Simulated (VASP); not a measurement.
# Ni (Fd-3m) in VASP: a series of runs

The runs below take Ni through single point, with PBE.

Everything below comes from runs of VASP 6.6.1. Logs are shortened: lines on timing, memory, paths and dates and some standing lists are left out, and cuts for length are marked.

### Step 1. The cell of the first run

Symmetry: Fd-3m, No. 227, cubic system. The conventional cell has a = 5.097 Å, b = 5.097 Å, c = 5.097 Å, α = 90.00°, β = 90.00°, γ = 90.00°. Within 2.9 Å of Ni (site symmetry -43m) lie 4 Ni at 2.21 Å.

### Step 2. Single point, PBE

Contents of INCAR:

```
SYSTEM = Ni
  PREC = Accurate
  ENCUT = 520
  EDIFF = 1E-6
  ISMEAR = -1
  SIGMA = 0.1
  LREAL = .False.
  LASPH = .True.
  NELM = 100
  ALGO = Normal
  ISIF = 2
  LWAVE = .False.
  LCHARG = .False.
  GGA = PE
  NBANDS = 17
```

Contents of KPOINTS:

```
Automatic mesh
0
Gamma
  11 11 11
  0 0 0
```

Contents of POSCAR:

```
Ni
1.0
    0.0000000000      2.5484876138      2.5484876138
    2.5484876138      0.0000000000      2.5484876138
    2.5484876138      2.5484876138      0.0000000000
Ni
2
Direct
    0.1250000000      0.1250000000      0.1250000000
    0.8750000000      0.8750000000      0.8750000000
```

Potentials or basis: VASP PAW PBE potentials, release 64 (Ni).

Launch:

```console
$ cat potpaw_PBE.64/Ni/POTCAR > POTCAR
$ mpirun -np 1 vasp_std > vasp.out
```

OUTCAR:

```text
SYSTEM = Ni
   PREC = Accurate
   ENCUT = 520
   EDIFF = 1E-6
   ISMEAR = -1
   LREAL = .False.
   LASPH = .True.
   NELM = 100
   ISIF = 2
   GGA = PE

 ion  position               nearest neighbor table
   1  0.125  0.125  0.125-   2 2.21   2 2.21   2 2.21   2 2.21
   2  0.875  0.875  0.875-   1 2.21   1 2.21   1 2.21   1 2.21

  LATTYP: Found a face centered cubic cell.
 ALAT       =     5.0969752276

  Lattice vectors:

 A1 = (   0.0000000000,   2.5484876138,   2.5484876138)
 A2 = (   2.5484876138,   0.0000000000,   2.5484876138)
 A3 = (   2.5484876138,   2.5484876138,   0.0000000000)

Analysis of symmetry for initial positions (statically):
=====================================================================
 Subroutine PRICEL returns:
 Original cell was already a primitive cell.

 Routine SETGRP: Setting up the symmetry group for a
 face centered cubic supercell.

 Subroutine GETGRP returns: Found 48 space group operations
 (whereof 12 operations were pure point group operations)
 out of a pool of 48 trial point group operations.

The static configuration has the point symmetry D_3d.
 The point group associated with its full space group is O_h .

Analysis of symmetry for dynamics (positions and initial velocities):
=====================================================================
 Subroutine PRICEL returns:
 Original cell was already a primitive cell.

 Routine SETGRP: Setting up the symmetry group for a
 face centered cubic supercell.

 Subroutine GETGRP returns: Found 48 space group operations
 (whereof 12 operations were pure point group operations)
 out of a pool of 48 trial point group operations.

The dynamic configuration has the point symmetry D_3d.
 The point group associated with its full space group is O_h .

 Subroutine INISYM returns: Found 48 space group operations
 (whereof 12 operations are pure point group operations),
 and found     1 'primitive' translations

----------------------------------------------------------------------------------------

                                     Primitive cell

  volume of cell :      33.1038

  direct lattice vectors                    reciprocal lattice vectors
     0.000000000  2.548487614  2.548487614    -0.196194793  0.196194793  0.196194793
     2.548487614  0.000000000  2.548487614     0.196194793 -0.196194793  0.196194793
     2.548487614  2.548487614  0.000000000     0.196194793  0.196194793 -0.196194793

  length of vectors
     3.604105747  3.604105747  3.604105747     0.339819350  0.339819350  0.339819350

  position of ions in fractional coordinates (direct lattice)
     0.125000000  0.125000000  0.125000000
     0.875000000  0.875000000  0.875000000

  ion indices of the primitive-cell ions
   primitive index   ion index
                 1           1
                 2           2

----------------------------------------------------------------------------------------

 KPOINTS: Automatic mesh

Automatic generation of k-mesh.
 Grid dimensions read from file:
 generate k-points for:   11   11   11

 Generating k-lattice:

  Cartesian coordinates                     Fractional coordinates (reciprocal lattice)
    -0.017835890  0.017835890  0.017835890     0.090909091  0.000000000  0.000000000
     0.017835890 -0.017835890  0.017835890     0.000000000  0.090909091  0.000000000
     0.017835890  0.017835890 -0.017835890     0.000000000  0.000000000  0.090909091

  Length of vectors
     0.030892668  0.030892668  0.030892668

  Shift w.r.t. Gamma in fractional coordinates (k-lattice)
     0.000000000  0.000000000  0.000000000

 Subroutine IBZKPT returns following result:
 ===========================================

 Found     56 irreducible k-points:

 Following reciprocal coordinates:
            Coordinates               Weight
  0.000000  0.000000  0.000000      1.000000
  0.090909  0.000000  0.000000      8.000000
  0.181818  0.000000  0.000000      8.000000
  0.272727  0.000000  0.000000      8.000000
  0.363636  0.000000  0.000000      8.000000
  0.454545  0.000000  0.000000      8.000000
[... 16 lines left out ...]
 -0.272727  0.181818  0.000000     24.000000
 -0.181818  0.181818  0.000000     12.000000
 [... further k-points ...]
   k-points           NKPTS =     56   k-points in BZ     NKDIM =     56   number of bands    NBANDS=     17
   number of dos      NEDOS =    301   number of ions     NIONS =      2
   total plane-waves  NPLWV =  21952
   dimension x,y,z NGX =    28 NGY =   28 NGZ =   28
   dimension x,y,z NGXF=    56 NGYF=   56 NGZF=   56
   ions per type =               2
   NGX,Y,Z   is equivalent  to a cutoff of  12.92, 12.92, 12.92 a.u.
   NGXF,Y,Z  is equivalent  to a cutoff of  25.83, 25.83, 25.83 a.u.
 SYSTEM =  Ni
   PREC   = accura    normal or accurate (medium, high low for compatibility)
   ISTART =      0    job   : 0-new  1-cont  2-samecut
   ICHARG =      2    charge: 1-file 2-atom 10-const
   ISPIN  =      1    spin polarized calculation?
   LNONCOLLINEAR =      F non collinear calculations
   LSORBIT =      F    spin-orbit coupling
   LASPH  =      T    aspherical Exc in radial PAW
   ENCUT  =  520.0 eV  38.22 Ry    6.18 a.u.   6.70  6.70  6.70*2*pi/ulx,y,z
   NELM   =    100;   NELMIN=  2; NELMDL= -5     # of ELM steps
   EDIFF  = 0.1E-05   stopping-criterion for ELM
   LREAL  =      F    real-space projection
   EDIFFG = 0.1E-04   stopping-criterion for IOM
   NSW    =      0    number of steps for IOM
   IBRION =     -1    ionic relax: 0-MD 1-quasi-New 2-CG
   NFREE  =      0    steps in history (QN), initial steepest desc. (CG)
   ISIF   =      2    stress and relaxation
   ISYM   =      2    0-nonsym 1-usesym 2-fastsym
   POTIM  = 0.5000    time-step for ionic-motion
   TEBEG  =    0.0;   TEEND  =   0.0 temperature during run
   PSTRESS=    0.0 pullay stress
   NELECT =      20.0000    total number of electrons
   NUPDOWN=      -1.0000    fix difference up-down
   EMIN   =  10.00;   EMAX   =-10.00  energy-range for DOS
   EFERMI =   0.00;   METHOD = LEGACY
   ISMEAR =    -1;   SIGMA  =   0.10  broadening in eV -4-tet -1-fermi 0-gaus
   EFERMI_NEDOS =   21; number of points for ismear=-14 and -15
   IALGO  =     38    algorithm
   IMIX   =      4    mixing-type and parameters
     AMIX     =   0.40;   BMIX     =  1.00
     AMIX_MAG =   1.60;   BMIX_MAG =  1.00
  volume/ion in A,a.u.               =      16.55       111.70
  Fermi-wavevector in a.u.,A,eV,Ry     =   1.383967  2.615318 26.060107  1.915364
  Thomas-Fermi vector in A             =   2.508515
   LORBIT       =      0    0 simple, 1 ext, 2 COOP (PROOUT), +10 PAW based schemes
   GGA     = PE    functional components
   LHFCALC =     F    Hartree Fock is set to
   AEXX    =    0.0000 exact exchange contribution
   IVDW    =     0    specifies the selected vdW correction
   LEPSILON=     F    determine dielectric tensor
   LRPA    =     F    only Hartree local field effects (RPA)
 non-spin polarized calculation
  energy-cutoff  :      520.00
  volume of cell :       33.10
 maximum number of plane-waves:       911
   NGX = 13   NGY = 13   NGZ = 13

 number of electron      19.9999986 magnetization

 Free energy of the ion-electron system (eV)
  ---------------------------------------------------
  ext. energy  EPLUGINS =         0.00000000
  ---------------------------------------------------
  free energy    TOTEN  =        -8.48404558 eV

  energy without entropy =       -8.27002003  energy(sigma->0) =       -8.37703280

 E-fermi :   4.5310     XC(G=0): -10.6552

 val. band max:        4.5279293762   @ k =   0.4545   0.1818   0.0909
 cond. band min:       4.5368732093   @ k =   0.2727   0.1818   0.0909
 fundamental gap:      0.0089438331
 Fermi energy:         4.5310154258

 k-point     1 :       0.0000    0.0000    0.0000
  band No.  band energies     occupation
      1      -1.8411      2.00000
      2       1.9657      2.00000
      3       1.9657      2.00000
      4       2.0122      2.00000
      5       2.0122      2.00000
      6       2.0122      2.00000
[... 9 lines left out ...]
     16      16.9921      0.00000
     17      16.9921      0.00000

 k-point     2 :       0.0909    0.0000    0.0000
  band No.  band energies     occupation
      1      -1.6935      2.00000
      2       1.8715      2.00000
      3       1.8715      2.00000
      4       2.0179      2.00000
      5       2.1358      2.00000
      6       2.1358      2.00000
[... 9 lines left out ...]
     16      17.9070      0.00000
     17      17.9070      0.00000

 k-point     3 :       0.1818    0.0000    0.0000
  band No.  band energies     occupation
      1      -1.2602      2.00000
      2       1.8110      2.00000
      3       1.8110      2.00000
      4       2.0407      2.00000
      5       2.2612      2.00000
      6       2.2612      2.00000
[... 9 lines left out ...]
     16      18.6755      0.00000
     17      18.6755      0.00000

 k-point     4 :       0.2727    0.0000    0.0000
  band No.  band energies     occupation
      1      -0.5787      2.00000
      2       1.8125      2.00000
      3       1.8125      2.00000
      4       2.0887      2.00000
      5       2.3062      2.00000
      6       2.3062      2.00000
[... 9 lines left out ...]
     16      18.2477      0.00000
     17      18.2477      0.00000

 k-point     5 :       0.3636    0.0000    0.0000
  band No.  band energies     occupation
      1       0.2483      2.00000
      2       1.8739      2.00000
      3       1.8739      2.00000
      4       2.1265      2.00000
      5       2.2478      2.00000
      6       2.2478      2.00000
[... 9 lines left out ...]
     16      17.6762      0.00000
     17      17.6762      0.00000

 k-point     6 :       0.4545    0.0000    0.0000
  band No.  band energies     occupation
      1       0.9381      2.00000
      2       1.9804      2.00000
      3       1.9804      2.00000
      4       2.0531      2.00000
      5       2.1286      2.00000
      6       2.1286      2.00000
[... 9 lines left out ...]
     16      17.3624      0.00000
     17      17.3624      0.00000

 k-point     7 :       0.0909    0.0909    0.0000
  band No.  band energies     occupation
      1      -1.6440      2.00000
      2       1.7713      2.00000
      3       2.0194      2.00000
      4       2.0244      2.00000
      5       2.0244      2.00000
      6       2.2168      2.00000
[... 9 lines left out ...]
     16      18.6504      0.00000
     17      19.0569      0.00000

 k-point     8 :       0.1818    0.0909    0.0000
  band No.  band energies     occupation
      1      -1.3051      2.00000
      2       1.6890      2.00000
      3       1.9571      2.00000
      4       2.0390      2.00000
      5       2.1640      2.00000
      6       2.3382      2.00000
[... 9 lines left out ...]
     16      17.6876      0.00000
     17      19.3939      0.00000
[... 203 lines left out ...]
      1       0.1669      2.00000
      2       1.5299      2.00000
      3       2.0564      2.00000
      4       2.0572      2.00000
      5       2.3240      2.00000
      6       2.5236      2.00000
[... 9 lines left out ...]
     16      17.6316      0.00000
     17      20.9041      0.00000

 k-point    20 :       0.4545    0.1818    0.0000
  band No.  band energies     occupation
      1       0.9285      2.00000
      2       1.5637      2.00000
      3       2.0175      2.00000
      4       2.0297      2.00000
      5       2.3548      2.00000
      6       2.4544      2.00000
[... 9 lines left out ...]
     16      19.3559      0.00000
     17      20.0928      0.00000

 k-point    21 :      -0.4545    0.1818    0.0000
  band No.  band energies     occupation
      1       1.3775      2.00000
      2       1.5978      2.00000
      3       1.9328      2.00000
      4       1.9824      2.00000
      5       2.3621      2.00000
      6       2.4378      2.00000
[... 9 lines left out ...]
     16      19.4799      0.00000
     17      20.1126      0.00000

 k-point    22 :      -0.3636    0.1818    0.0000
  band No.  band energies     occupation
      1       1.0784      2.00000
      2       1.7925      2.00000
      3       1.8130      2.00000
      4       2.0237      2.00000
      5       2.2438      2.00000
      6       2.5435      2.00000
[... 9 lines left out ...]
     16      19.0909      0.00000
     17      19.9566      0.00000

 k-point    23 :      -0.2727    0.1818    0.0000
  band No.  band energies     occupation
      1       0.3920      2.00000
      2       1.7190      2.00000
      3       1.9176      2.00000
      4       2.0279      2.00000
      5       2.2007      2.00000
      6       2.5983      2.00000
[... 9 lines left out ...]
     16      18.9051      0.00000
     17      19.8263      0.00000

 k-point    24 :      -0.1818    0.1818    0.0000
  band No.  band energies     occupation
      1      -0.3516      2.00000
      2       1.6803      2.00000
      3       1.9558      2.00000
      4       2.0039      2.00000
      5       2.2292      2.00000
      6       2.5350      2.00000
[... 9 lines left out ...]
     16      18.5705      0.00000
     17      19.6275      0.00000

 [... further k-points ...]
[... 5 lines left out ...]
  --------------------------------------------------------------------------------------
  -------------------------------------------------------------------------------------
  Total        0.0044402      0.0044402      0.0044402      0.0000000      0.0000000      0.0000000
  in kB        0.2149013      0.2149013      0.2149013      0.0000000      0.0000000      0.0000000
  external PRESSURE =       0.2149013 kB  Pullay stress =       0.0000000 kB

 VOLUME and BASIS-vectors are now :
 -----------------------------------------------------------------------------
  energy-cutoff  :      520.00
  volume of cell :       33.10
      direct lattice vectors                 reciprocal lattice vectors
     0.000000000  2.548487614  2.548487614    -0.196194793  0.196194793  0.196194793
     2.548487614  0.000000000  2.548487614     0.196194793 -0.196194793  0.196194793
     2.548487614  2.548487614  0.000000000     0.196194793  0.196194793 -0.196194793

 POSITION                                       TOTAL-FORCE (eV/Angst)
 -----------------------------------------------------------------------------------
      0.63712      0.63712      0.63712        -0.000000     -0.000000     -0.000000
      4.45985      4.45985      4.45985         0.000000      0.000000      0.000000
 -----------------------------------------------------------------------------------
    total drift:                                0.000000      0.000000     -0.000000

  FREE ENERGIE OF THE ION-ELECTRON SYSTEM (eV)
  ---------------------------------------------------
  free  energy   TOTEN  =        -8.4840455760 eV

  energy  without entropy=       -8.2700200320  energy(sigma->0) =       -8.37703280
```

Wall time 27 s (1 thread of Intel Xeon Platinum 8259CL at 2.50GHz (Skylake/Cascade Lake), shared host); peak memory 0.16 GiB.

Results:

```yaml
Free_energy: -8.4840 eV
Pressure: 0.0 GPa
Band_gap_on_the_k_mesh: zero (band 10 reaches 4.60 eV, above the bottom of band 11 at 4.31 eV)
```

Caveat: the run has no spin polarisation. Spin polarisation is off, so any magnetic state and its effect on volume and gap are missing.

(Part 1 of 2 ends here.)
